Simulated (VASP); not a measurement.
Runs of VASP 6.6.1 on PtSO. The structure is that of space group P3m1 (No. 156), or close to it. The cells are those of the table. 

```csv
task,cell,k mesh,cutoff (eV),smearing,gap on the mesh (eV),pressure (GPa),relaxed volume (Å³/atom),largest force (eV/Å)
single point,"a = 3.377, b = 3.377, c = 4.883 Å, angles 90.0, 90.0, 120.0°, 3 atoms",9 × 9 × 6,520,gaussian 0.01 eV,(b),-0.3,-,0.04
single point,"a = 3.242, b = 3.242, c = 4.777 Å, angles 90.0, 90.0, 120.0°, 3 atoms",6 × 6 × 4,520,gaussian 0.1 eV,1.08,21.6,-,5.39
relaxation of cell and atoms,"relaxed from a = 3.377, b = 3.377, c = 4.874 Å, angles 90.0, 90.0, 120.0°, 3 atoms",9 × 9 × 6,600,gaussian 0.01 eV,0.91,0.0,(a),-
single point,"a = 3.377, b = 3.377, c = 4.874 Å, angles 90.0, 90.0, 120.0°, 3 atoms",9 × 9 × 6,520,gaussian 0.02 eV,0.92,-0.2,-,0.04
relaxation of cell and atoms,"relaxed from a = 3.375, b = 3.375, c = 4.797 Å, angles 90.0, 90.0, 120.0°, 3 atoms",9 × 9 × 6,600,gaussian 0.02 eV,0.91,0.0,15.86,-
```

Alike in all rows: level PBE; potentials or basis VASP PAW PBE potentials, release 64 (Pt, S, O); no spin polarisation.

**Question.** Estimate the missing entries.

**Answer.** (a) 15.88; (b) 0.93.

Caveats: spin-orbit coupling is left out, which moves the levels of the heavy elements; forces of over 1 eV/Å act on the atoms, so gaps and moduli don't describe the material at rest (some runs).

A k mesh can miss the band edges, and the runs leave out spin-orbit coupling on Pt.

Wall time of the runs with 3 atoms in the input: PBE single point (3 runs), 12 to 49 s each; PBE cell relaxation (2 runs), 7.5 to 8.6 min each. They ran on one MPI rank of Intel Xeon Platinum 8259CL (Skylake/Cascade Lake). Launch command: `mpirun -np 1 vasp_std > vasp.out`. This isn't a like-for-like benchmark. The hosts were shared with other jobs, which can slow a run.
